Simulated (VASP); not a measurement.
## Hf4Si3O16 (a cell with a defect): single point with PBE

System: Hf4Si3O16 (a cell with a defect).

```
Hf Si O
1.0
     6.64653    0.00000    0.00000
     0.00000    6.64653    0.00000
     0.00000    0.00000    6.01473
Hf Si O
4 3 16
Direct
  0.99395 0.00139 0.02597
  0.50341 0.50185 0.43579
  0.06935 0.50138 0.16792
  0.50270 0.00173 0.73850
  0.57275 0.50168 0.92065
  0.50640 0.00173 0.24975
  0.99819 0.00176 0.50409
  0.96935 0.81334 0.33763
  0.48252 0.27729 0.84757
  0.21547 0.50162 0.48397
  0.68015 0.00159 0.06604
  0.29614 0.00148 0.13083
  0.71269 0.50154 0.67831
  0.96921 0.19014 0.33766
  0.48248 0.72597 0.84711
  0.37216 0.50184 0.11712
  0.82501 0.00171 0.69561
  0.05516 0.71977 0.94024
  0.53760 0.18751 0.41828
  0.05530 0.28317 0.94046
  0.53779 0.81600 0.41832
  0.21182 0.00175 0.62879
  0.72953 0.50176 0.13857
```

```
Program             : VASP 6.6.1
Task                : single point
Functional          : PBE
Potentials or basis : VASP PAW PBE potentials, release 64 (Hf_pv, Si, O)
Cutoff              : 520 eV
k mesh              : 1 × 1 × 1
Occupations         : fermi-dirac, width 0.01 eV
Spin                : no spin polarisation
```

```json
{"Largest force": "0.199 eV/Å"}
```

Forces on the atoms (eV/Å):
```
Hf   0.030 -0.003  0.036
Hf   0.002 -0.004 -0.057
Hf   0.059  0.007 -0.062
Hf  -0.016 -0.005  0.016
Si  -0.028  0.003  0.023
Si   0.004 -0.002  0.001
Si   0.015 -0.004  0.043
O    0.018 -0.060 -0.134
O    0.014 -0.178 -0.080
O    0.066  0.000 -0.126
O    0.133  0.001 -0.112
O   -0.182  0.002 -0.080
O   -0.084  0.000 -0.136
O    0.021  0.063 -0.135
O    0.015  0.177 -0.079
O   -0.104  0.000  0.151
O   -0.104  0.001  0.111
O   -0.029  0.039  0.143
O   -0.025  0.134  0.091
O   -0.026 -0.036  0.133
O   -0.025 -0.133  0.093
O    0.164  0.000  0.071
O    0.081 -0.001  0.091
```

Levels at points of the mesh, in eV from the Fermi level:
| k point | band 74 | band 75 | band 76 | band 77 | band 78 | band 79 |
| --- | --- | --- | --- | --- | --- | --- |
| (0.00, 0.00, 0.00) | -0.59 | -0.55 | -0.31 | 4.23 | 4.34 | 4.35 |

It took 55 s on 1 thread of Intel Xeon 8481C (shared host), peak memory 0.32 GiB.

Caveat: the k points lie up to 1.04 Å⁻¹ apart, too coarse for converged energies, forces and pressures; the cell carries a net charge on a neutralising background, which shifts energy and pressure; the cell is charged against a uniform background, so pressure and absolute levels hang on convention; spin-orbit coupling is left out, which moves the levels of the heavy elements.
